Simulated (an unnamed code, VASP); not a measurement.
HfMoSe4: VASP beside the unnamed code

```
Hf Mo Se
1.0
     0.00000    4.23745    4.23745
     4.23745    0.00000    4.23745
     4.23745    4.23745    0.00000
Hf Mo Se
1 1 4
Direct
  0.00000 0.00000 0.00000
  0.25000 0.25000 0.25000
  0.62515 0.62515 0.12455
  0.62515 0.62515 0.62515
  0.12455 0.62515 0.62515
  0.62515 0.12455 0.62515
```

Change from the starting cell: species swapped into the YHoCo4 type (F-43m, No. 216).

Alike in both runs: task single point; functional PBE; k mesh 4 × 4 × 4; occupations gaussian, width 0.1 eV; collinear spin.

|  | VASP | unnamed code |
| --- | --- | --- |
| version | VASP 6.6.1 | unnamed code |
| potentials or method | VASP PAW PBE potentials, release 64 (Hf_pv, Mo_sv, Se) | scalar-relativistic, plane waves, PAW |
| plane-wave cutoff (eV) | 520 | 420 |
| valence electrons in the cell | 48 | 104 |

|  | VASP | unnamed code | unnamed code less VASP |
| --- | --- | --- | --- |
| gap on the k mesh at the Fermi level (eV) | none | none | - |
| pressure (GPa) | -8.8 | -8.8 | +0.07 |
| rms of the force components (eV/Å) | 0.012 | 0.011 | -0.0009 |
| net moment per atom (μB) | 0.78 | 0.79 | +0.001 |
| size of the moment on the site where the two differ most (μB) | 3.33 | 3.63 | +0.304 |

Site moments also hang on the region over which each program counts them. Atom by atom the forces differ by 0.001 eV/Å (rms over components). A gap of «none» marks a metal or a gap that the smearing closes. VASP's potentials hold 48 valence electrons a cell and the unnamed code's 104, so a difference there can come from the potentials and not from the codes.

Spin-orbit coupling is off throughout.

How long it took:

|  | VASP | unnamed code |
| --- | --- | --- |
| wall time | not given | 38 s |
| run on | 1 core | 1 thread |
| processor | Intel Xeon 8259CL | Arm Neoverse V1 |
| launch command | `mpirun -np 1 vasp_std > vasp.out` | `dft run input.yaml --threads 1 --pin off --max-ram 2560MiB --backend cpu --events-out ev --progress --plain --runs-dir out` |

Each time is that of a single run on a host shared with other jobs, which can slow it. A time includes anything else that the run computed. The unnamed code was a development build. These times show the scale of the cost.
